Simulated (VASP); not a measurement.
# TaN (P-62m) in VASP: single point with r2SCAN

Aim: the single point of TaN with r2SCAN.

Program: VASP 6.6.1. These are calculated values, not measurements. Logs are shortened: lines on timing, memory, paths and dates and some standing lists are left out, and cuts for length are marked.

## Step 1: The cell of the first run

Symmetry: P-62m, No. 189, hexagonal system. Conventional cell: a = 5.201 Å, b = 5.201 Å, c = 2.910 Å, α = 90.00°, β = 90.00°, γ = 120.00°. Within 2.7 Å of Ta (site symmetry -62m) lie 3 N at 2.04 Å. Within 3.1 Å of Ta (site symmetry -6) lie 6 N at 2.16 Å and 5 Ta at 2.91 to 3.00 Å. N (site symmetry m2m) has 5 Ta at 2.04 to 2.16 Å and 6 N at 2.78 to 2.91 Å within 3.0 Å.

## Step 2: Single point, r2SCAN

The input, POSCAR:

```
TaN
1.0
    5.2008691994      0.0000000000      0.0000000000
   -2.6004345997      4.5040848485      0.0000000000
    0.0000000000      0.0000000000      2.9095498257
Ta N
3 3
Direct
    0.0000000000      0.0000000000      0.0000000000
    0.3333333333      0.6666666667      0.5000000000
    0.6666666667      0.3333333333      0.5000000000
    0.3923466799      0.0000000000      0.0000000000
    0.6076533201      0.6076533201      0.0000000000
    0.0000000000      0.3923466799      0.0000000000
```

The input, INCAR.step1:

```
PREC = Accurate
ENCUT = 660
ISMEAR = -1
SIGMA = 0.15
LREAL = False
LASPH = True
NELM = 120
NBANDS = 33
GGA = PE
ALGO = Normal
EDIFF = 1E-5
LWAVE = True
LCHARG = False
GGA_COMPAT = False
```

The input, INCAR.step2:

```
PREC = Accurate
ENCUT = 660
EDIFF = 1E-6
ISMEAR = -1
SIGMA = 0.15
LREAL = False
LASPH = True
NELM = 120
ALGO = Normal
ISIF = 2
LWAVE = False
LCHARG = False
METAGGA = R2SCAN
LMIXTAU = True
NBANDS = 33
ISTART = 1
GGA_COMPAT = False
```

The input, KPOINTS:

```
regular mesh
0
Gamma
  12 12 16
```

Potentials or basis: VASP PAW PBE potentials, release 64 (Ta_pv, N).

On the command line:

```
$ cat potpaw_PBE.64/Ta_pv/POTCAR potpaw_PBE.64/N/POTCAR > POTCAR
$ cp INCAR.step1 INCAR
$ mpirun -np 1 vasp_std > vasp.out
$ cp INCAR.step2 INCAR
$ mpirun -np 1 vasp_std > vasp.out
```

OUTCAR:

```text
PREC = Accurate
   ENCUT = 660
   EDIFF = 1E-6
   ISMEAR = -1
   LREAL = False
   LASPH = True
   NELM = 120
   ISIF = 2
   METAGGA = R2SCAN
   ISTART = 1

 ion  position               nearest neighbor table
   1  0.000  0.000  0.000-   4 2.04   5 2.04   6 2.04   3 3.34   2 3.34   2 3.34   3 3.34   3 3.34
                             3 3.34   2 3.34   2 3.34   3 3.34   3 3.34   2 3.34   2 3.34
   2  0.333  0.667  0.500-   4 2.16   4 2.16   6 2.16   6 2.16   5 2.16   5 2.16   3 3.00   3 3.00
                             3 3.00   1 3.34   1 3.34   1 3.34   1 3.34   1 3.34   1 3.34
   3  0.667  0.333  0.500-   6 2.16   6 2.16   4 2.16   4 2.16   5 2.16   5 2.16   2 3.00   2 3.00
                             2 3.00   1 3.34   1 3.34   1 3.34   1 3.34   1 3.34   1 3.34
   4  0.392  0.000  0.000-   1 2.04   2 2.16   2 2.16   3 2.16   3 2.16
   5  0.608  0.608  0.000-   1 2.04   2 2.16   2 2.16   3 2.16   3 2.16
   6  0.000  0.392  0.000-   1 2.04   3 2.16   3 2.16   2 2.16   2 2.16

  LATTYP: Found a hexagonal cell.
 ALAT       =     5.2008691994
 C/A-ratio  =     0.5594353009

  Lattice vectors:

 A1 = (   5.2008691994,   0.0000000000,   0.0000000000)
 A2 = (  -2.6004345997,   4.5040848485,   0.0000000000)
 A3 = (   0.0000000000,   0.0000000000,   2.9095498257)

Analysis of symmetry for initial positions (statically):
=====================================================================
 Subroutine PRICEL returns:
 Original cell was already a primitive cell.

 Routine SETGRP: Setting up the symmetry group for a
 hexagonal supercell.

 Subroutine GETGRP returns: Found 12 space group operations
 (whereof 12 operations were pure point group operations)
 out of a pool of 24 trial point group operations.

The static configuration has the point symmetry D_3h.

Analysis of symmetry for dynamics (positions and initial velocities):
=====================================================================
 Subroutine PRICEL returns:
 Original cell was already a primitive cell.

 Routine SETGRP: Setting up the symmetry group for a
 hexagonal supercell.

 Subroutine GETGRP returns: Found 12 space group operations
 (whereof 12 operations were pure point group operations)
 out of a pool of 24 trial point group operations.

The dynamic configuration has the point symmetry D_3h.

 Subroutine INISYM returns: Found 12 space group operations
 (whereof 12 operations are pure point group operations),
 and found     1 'primitive' translations

----------------------------------------------------------------------------------------

                                     Primitive cell

  volume of cell :      68.1567

  direct lattice vectors                    reciprocal lattice vectors
     5.200869199  0.000000000  0.000000000     0.192275553  0.111010342  0.000000000
    -2.600434600  4.504084848  0.000000000     0.000000000  0.222020684  0.000000000
     0.000000000  0.000000000  2.909549826     0.000000000  0.000000000  0.343695781

  length of vectors
     5.200869199  5.200869199  2.909549826     0.222020684  0.222020684  0.343695781

  position of ions in fractional coordinates (direct lattice)
     0.000000000  0.000000000  0.000000000
     0.333333333  0.666666667  0.500000000
     0.666666667  0.333333333  0.500000000
     0.392346680  0.000000000  0.000000000
     0.607653320  0.607653320  0.000000000
     1.000000000  0.392346680  0.000000000

  ion indices of the primitive-cell ions
   primitive index   ion index
                 1           1
                 2           2
                 3           3
                 4           4
                 5           5
                 6           6

----------------------------------------------------------------------------------------

 KPOINTS: regular mesh

Automatic generation of k-mesh.
 Grid dimensions read from file:
 generate k-points for:   12   12   16

 Generating k-lattice:

  Cartesian coordinates                     Fractional coordinates (reciprocal lattice)
     0.016022963  0.009250862  0.000000000     0.083333333  0.000000000  0.000000000
     0.000000000  0.018501724  0.000000000     0.000000000  0.083333333  0.000000000
     0.000000000  0.000000000  0.021480986     0.000000000  0.000000000  0.062500000

  Length of vectors
     0.018501724  0.018501724  0.021480986

  Shift w.r.t. Gamma in fractional coordinates (k-lattice)
     0.000000000  0.000000000  0.000000000

 Subroutine IBZKPT returns following result:
 ===========================================

 Found    171 irreducible k-points:

 Following reciprocal coordinates:
            Coordinates               Weight
  0.000000  0.000000  0.000000      1.000000
  0.083333  0.000000  0.000000      6.000000
  0.166667  0.000000  0.000000      6.000000
  0.250000  0.000000  0.000000      6.000000
  0.333333  0.000000  0.000000      6.000000
  0.416667  0.000000  0.000000      6.000000
[... 16 lines left out ...]
  0.250000  0.000000  0.062500     12.000000
  0.333333  0.000000  0.062500     12.000000
 [... further k-points ...]
   k-points           NKPTS =    171   k-points in BZ     NKDIM =    171   number of bands    NBANDS=     33
   number of dos      NEDOS =    301   number of ions     NIONS =      6
   total plane-waves  NPLWV =  55296
   dimension x,y,z NGX =    48 NGY =   48 NGZ =   24
   dimension x,y,z NGXF=    96 NGYF=   96 NGZF=   48
   ions per type =               3   3
   NGX,Y,Z   is equivalent  to a cutoff of  15.34, 15.34, 13.71 a.u.
   NGXF,Y,Z  is equivalent  to a cutoff of  30.69, 30.69, 27.43 a.u.
 SYSTEM =  unknown system
   PREC   = accura    normal or accurate (medium, high low for compatibility)
   ISTART =      1    job   : 0-new  1-cont  2-samecut
   ICHARG =      0    charge: 1-file 2-atom 10-const
   ISPIN  =      1    spin polarized calculation?
   LNONCOLLINEAR =      F non collinear calculations
   LSORBIT =      F    spin-orbit coupling
   LASPH  =      T    aspherical Exc in radial PAW
   ENCUT  =  660.0 eV  48.51 Ry    6.96 a.u.  10.89 10.89  6.09*2*pi/ulx,y,z
   NELM   =    120;   NELMIN=  2; NELMDL=  0     # of ELM steps
   EDIFF  = 0.1E-05   stopping-criterion for ELM
   LREAL  =      F    real-space projection
   EDIFFG = 0.1E-04   stopping-criterion for IOM
   NSW    =      0    number of steps for IOM
   IBRION =     -1    ionic relax: 0-MD 1-quasi-New 2-CG
   NFREE  =      0    steps in history (QN), initial steepest desc. (CG)
   ISIF   =      2    stress and relaxation
   ISYM   =      2    0-nonsym 1-usesym 2-fastsym
   POTIM  = 0.5000    time-step for ionic-motion
   TEBEG  =    0.0;   TEEND  =   0.0 temperature during run
   PSTRESS=    0.0 pullay stress
   NELECT =      48.0000    total number of electrons
   NUPDOWN=      -1.0000    fix difference up-down
   EMIN   =  10.00;   EMAX   =-10.00  energy-range for DOS
   EFERMI =   0.00;   METHOD = LEGACY
   ISMEAR =    -1;   SIGMA  =   0.15  broadening in eV -4-tet -1-fermi 0-gaus
   EFERMI_NEDOS =   21; number of points for ismear=-14 and -15
   IALGO  =     38    algorithm
   IMIX   =      4    mixing-type and parameters
     AMIX     =   0.40;   BMIX     =  1.00
     AMIX_MAG =   1.60;   BMIX_MAG =  1.00
  volume/ion in A,a.u.               =      11.36        76.66
  Fermi-wavevector in a.u.,A,eV,Ry     =   1.456529  2.752441 28.864444  2.121477
  Thomas-Fermi vector in A             =   2.573437
   LORBIT       =      0    0 simple, 1 ext, 2 COOP (PROOUT), +10 PAW based schemes
   METAGGA = R2SCAN    functional components
   LHFCALC =     F    Hartree Fock is set to
   AEXX    =    0.0000 exact exchange contribution
   IVDW    =     0    specifies the selected vdW correction
   LEPSILON=     F    determine dielectric tensor
   LRPA    =     F    only Hartree local field effects (RPA)
 non-spin polarized calculation
  energy-cutoff  :      660.00
  volume of cell :       68.16
 maximum number of plane-waves:      2658
 NGX is ok and might be reduce to    48

 number of electron      48.0000000 magnetization

 Free energy of the ion-electron system (eV)
  ---------------------------------------------------
  ext. energy  EPLUGINS =         0.00000000
  ---------------------------------------------------
  free energy    TOTEN  =      -181.33396568 eV

  energy without entropy =     -181.29073565  energy(sigma->0) =     -181.31235067

 E-fermi :   8.3235     XC(G=0): -13.9774

 val. band max:        8.2953723847   @ k =   0.2500   0.0000   0.3750
 cond. band min:       8.3317012255   @ k =   0.1667   0.0833   0.1875
 fundamental gap:      0.0363288407
 Fermi energy:         8.3234643531

 k-point     1 :       0.0000    0.0000    0.0000
  band No.  band energies     occupation
      1     -29.2841      2.00000
      2     -29.2841      2.00000
      3     -28.9160      2.00000
      4     -28.9160      2.00000
      5     -28.7323      2.00000
      6     -28.6216      2.00000
[... 25 lines left out ...]
     32      11.6771      0.00000
     33      11.6771      0.00000

 k-point     2 :       0.0833    0.0000    0.0000
  band No.  band energies     occupation
      1     -29.2904      2.00000
      2     -29.2827      2.00000
      3     -28.9104      2.00000
      4     -28.9080      2.00000
      5     -28.7305      2.00000
      6     -28.6232      2.00000
[... 25 lines left out ...]
     32      11.6530      0.00000
     33      11.7334      0.00000
[... 754 lines left out ...]
     32      12.0279      0.00000
     33      12.4041      0.00000

 k-point    24 :       0.3333    0.0000    0.0625
  band No.  band energies     occupation
      1     -29.3375      2.00000
      2     -29.2231      2.00000
      3     -28.9213      2.00000
      4     -28.8322      2.00000
      5     -28.7456      2.00000
      6     -28.6770      2.00000
[... 25 lines left out ...]
     32      12.2320      0.00000
     33      12.4369      0.00000

 [... further k-points ...]

------------------------ aborting loop because EDIFF is reached ----------------------------------------

  FORCE on cell =-STRESS in cart. coord.  units (eV):
  Direction    XX          YY          ZZ          XY          YZ          ZX
  --------------------------------------------------------------------------------------
  -------------------------------------------------------------------------------------
  Total        0.7233349      0.7233349      0.6544104      0.0000000      0.0000000      0.0000000
  in kB       17.0036317     17.0036317     15.3834058      0.0000000      0.0000000      0.0000000
  external PRESSURE =      16.4635564 kB  Pullay stress =       0.0000000 kB

 VOLUME and BASIS-vectors are now :
 -----------------------------------------------------------------------------
  energy-cutoff  :      660.00
  volume of cell :       68.16
      direct lattice vectors                 reciprocal lattice vectors
     5.200869199  0.000000000  0.000000000     0.192275553  0.111010342  0.000000000
    -2.600434600  4.504084848  0.000000000     0.000000000  0.222020684  0.000000000
     0.000000000  0.000000000  2.909549826     0.000000000  0.000000000  0.343695781

 POSITION                                       TOTAL-FORCE (eV/Angst)
 -----------------------------------------------------------------------------------
      0.00000      0.00000      0.00000        -0.000000     -0.000000      0.000000
     -0.00000      3.00272      1.45477         0.000000     -0.000000      0.000000
      2.60043      1.50136      1.45477        -0.000000     -0.000000      0.000000
      2.04054      0.00000      0.00000        -0.001746     -0.000000      0.000000
      1.58016      2.73692      0.00000         0.000873      0.001512      0.000000
     -1.02027      1.76716      0.00000         0.000873     -0.001512      0.000000
 -----------------------------------------------------------------------------------
    total drift:                                0.000000      0.000000      0.000000

  FREE ENERGIE OF THE ION-ELECTRON SYSTEM (eV)
  ---------------------------------------------------
  free  energy   TOTEN  =      -181.3339656762 eV

  energy  without entropy=     -181.2907356541  energy(sigma->0) =     -181.31235067
```

Wall time 50 min (1 thread of Oxide Virtual Turin-like, shared host); peak memory 0.52 GiB.

What came out:

```yaml
Free_energy: -181.3340 eV
Pressure: 1.6 GPa
Band_gap_on_the_k_mesh: zero (bands 24 and 25 overlap by 3.26 eV)
```

Stress tensor (GPa, compression positive):
```
1.70 0.00 0.00
0.00 1.70 0.00
0.00 0.00 1.54
```

Levels at points of the mesh, in eV from the Fermi level:
| k point | band 21 | band 22 | band 23 | band 24 | band 25 | band 26 | band 27 | band 28 |
| --- | --- | --- | --- | --- | --- | --- | --- | --- |
| (0.00, 0.00, 0.00) | -4.61 | -3.57 | -2.00 | -0.97 | -0.97 | 0.73 | 0.73 | 1.89 |
| (0.50, 0.00, 0.00) | -4.19 | -4.16 | -2.98 | -2.73 | 1.33 | 1.95 | 2.07 | 2.60 |
| (0.00, 0.00, 0.50) | -4.63 | -3.01 | -3.01 | 1.99 | 2.00 | 2.00 | 2.42 | 2.42 |
| (0.50, 0.00, 0.50) | -4.29 | -3.39 | -2.12 | -0.98 | 0.54 | 1.57 | 3.39 | 3.50 |

Caveat: the PAW data sets were made with another functional, which shifts forces and pressure a little; spin-orbit coupling is left out, which moves the levels of the heavy elements.

The gap in the log of VASP goes by the Fermi energy; the results here count the filled bands.